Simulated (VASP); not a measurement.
Write the native input for VASP 6.6.1 that does the following.

* Task: single point
* Functional: PBE
* Potentials or basis: VASP PAW PBE potentials, release 64 (Bi_d, Fe, O)
* Cutoff: 600 eV
* k mesh: 4 × 4 × 4
* Occupations: fermi-dirac, width 0.1 eV
* Spin: collinear spin, ferromagnetic start
* Starting moments: [0.0, 0.0, 4.0, 4.0, 0.0, 0.0, 0.0, 0.0, 0.0, 0.0] μB
* Hubbard terms: Fe d U = 3.97 eV
* Dipole correction: no
* Further INCAR settings: ALGO = Normal; EDIFF = 1e-06; NBANDS = 56; ISYM = 0

The structure of FeBiO3 lies in POSCAR:

```
FeBiO3
1.0
    2.8189522906      1.6275067867      4.7088548329
   -2.8186869083      1.6277178249      4.7086212596
    0.0003154555     -3.2548369431      4.7085995060
Bi Fe O
2 2 6
Direct
    0.0023602750      0.0026246021      0.0013671823
    0.5023673153      0.5026502891      0.5013447589
    0.2227715721      0.2230481549      0.2217529642
    0.7227678991      0.7230333646      0.7217670017
    0.3905357532      0.5354915513      0.9353913287
    0.9363182277      0.3908602444      0.5342109105
    0.5351698764      0.9366289367      0.3895731411
    0.4363168659      0.0354908030      0.8895766546
    0.0351659532      0.8908550209      0.4353509197
    0.8905354162      0.4366591398      0.0342154328
```

The input as run:

INCAR

```
PREC     = Accurate       # precision mode
ENCUT    = 600            # plane-wave cutoff, eV
EDIFF    = 1E-6           # SCF threshold, eV
ISMEAR   = -1             # smearing method
SIGMA    = 0.1            # smearing width, eV
LREAL    = False          # projectors in reciprocal space
LASPH    = True           # aspherical terms in the spheres
NELM     = 200            # most SCF steps
ALGO     = Normal         # electronic algorithm
ISIF     = 2              # what is computed and relaxed
LWAVE    = False          # write WAVECAR
LCHARG   = False          # write CHGCAR
ISPIN    = 2              # spin polarisation
MAGMOM   = 0 0 4 4 0 0 0 0 0 0 # initial moments
LORBIT   = 11             # projections on sites
LMAXMIX  = 4              # l up to which the mixer works
LDAU     = True           # DFT+U
LDAUTYPE = 2            
LDAUL    = -1 2 -1        # shell
LDAUU    = 0 3.97 0       # U, eV
LDAUJ    = 0 0 0        
LDAUPRINT= 1            
GGA      = PE             # functional
NBANDS   = 56             # bands
ISYM     = 0            
GGA_COMPAT= False
```

KPOINTS

```
regular mesh
0
Gamma
  4 4 4
```

Potentials or basis: VASP PAW PBE potentials, release 64 (Bi_d, Fe, O).

Launch:

```bash
$ cat potpaw_PBE.64/Bi_d/POTCAR potpaw_PBE.64/Fe/POTCAR potpaw_PBE.64/O/POTCAR > POTCAR
$ mpirun -np 1 vasp_std > vasp.out
```

It gave:

```json
{
 "Pressure": "-0.4 GPa",
 "Largest force": "0.137 eV/Å",
 "Band gap on the k mesh": "1.43 eV (least direct gap 1.52 eV)",
 "Net moment": "10.00 μB per cell",
 "Site moments": "Bi +0.02; Fe +4.29; O +0.19 μB",
 "Valence electrons inside the program's atomic spheres": "Bi 12.51; Fe 6.65; O 4.99"
}
```

Caveat: spin-orbit coupling is left out, which moves the levels of the heavy elements; the run started ferromagnetic, and an antiferromagnetic order may lie lower in energy.

Wall time 9.8 min on 1 thread of Intel(R) Xeon(R) 6975P-C (Granite Rapids), with other jobs on the host, peak memory 0.7 GiB.
